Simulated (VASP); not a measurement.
A run of VASP 6.6.1:

File INCAR:

```
PREC = Accurate ; ENCUT = 600
EDIFF = 1E-7 ; ISMEAR = -1
SIGMA = 0.05 ; LREAL = F
LASPH = T ; NELM = 100
ALGO = Normal ; ISIF = 3
LWAVE = F ; LCHARG = F
GGA = PS ; IVDW = 13
IBRION = 2 ; NSW = 60
EDIFFG = -0.01 ; KPAR = 4
```

File KPOINTS:

```
regular mesh
0
Gamma
  7 7 7
```

File POSCAR:

```
SiO2
1.0
    0.0000000000      4.7162571100      7.3627753715
    2.3595806657      0.0000000000      7.3627753715
    2.3595806657      4.7162571100      0.0000000000
Si O
4 8
Direct
    0.9367689200      0.9367689200      0.5632310800
    0.6867689200      0.6867689200      0.3132310800
    0.3132310800      0.3132310800      0.6867689200
    0.5632310800      0.5632310800      0.9367689200
    0.0634396000      0.4365604000      0.0634396000
    0.4365604000      0.0634396000      0.4365604000
    0.8134396000      0.1865604000      0.8134396000
    0.1865604000      0.8134396000      0.1865604000
    0.1250000000      0.6250000000      0.6250000000
    0.6250000000      0.6250000000      0.6250000000
    0.6250000000      0.6250000000      0.1250000000
    0.6250000000      0.1250000000      0.6250000000
```

Potentials or basis: VASP PAW PBE potentials, release 64 (Si, O).

Launch:

```console
$ cat potpaw_PBE.64/Si/POTCAR potpaw_PBE.64/O/POTCAR > POTCAR
$ mpirun -np 4 vasp_std > vasp.out
```

Hardware: 4 MPI ranks on Oxide Virtual Turin-like Processor (shared host).

Problem. How long does it take, and how much memory?

Solution. Run time: 27 min on 4 MPI ranks on Oxide Virtual Turin-like Processor, on a shared host, peak memory 0.7 GiB a rank. Counts: scf iterations 66, k points 64, ion steps 7.
